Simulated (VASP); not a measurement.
Input of a VASP 6.6.1 run:

INCAR

```
PREC     = Accurate       # precision mode
ENCUT    = 500            # plane-wave cutoff, eV
EDIFF    = 1E-6           # SCF threshold, eV
ISMEAR   = 0              # smearing method
SIGMA    = 0.03           # smearing width, eV
LREAL    = False          # projectors in reciprocal space
LASPH    = True           # aspherical terms in the spheres
NELM     = 120            # most SCF steps
ALGO     = Normal         # electronic algorithm
ISIF     = 2              # what is computed and relaxed
LWAVE    = False          # write WAVECAR
LCHARG   = False          # write CHGCAR
GGA      = PE             # functional
NBANDS   = 11             # bands
GGA_COMPAT= False
```

Contents of KPOINTS:

```
regular mesh
0
Gamma
  28 28 28
```

The input POSCAR:

```
Pt
1.0
    0.0000000000      1.7556786913      1.7556786913
    1.7556786913      0.0000000000      1.7556786913
    1.7556786913      1.7556786913      0.0000000000
Pt
1
Direct
    0.0000000000      0.0000000000      0.0000000000
```

Potentials or basis: VASP PAW PBE potentials, release 64 (Pt).

Command:

```bash
$ cat potpaw_PBE.64/Pt/POTCAR > POTCAR
$ mpirun -np 1 vasp_std > vasp.out
```

(1) Predict the pressure.

(2) Estimate the band gap on the k mesh.

Results:

(1) 242.0 GPa.

(2) zero (bands 5 and 6 overlap by 4.01 eV).

Caveat: the cell stands under pressure; spin-orbit coupling is left out, which moves the levels of the heavy elements.

Time and hardware: the PBE single point behind this needed 69 s on one MPI rank of Intel Xeon 8481C. The host was shared with other jobs, which can slow a run.
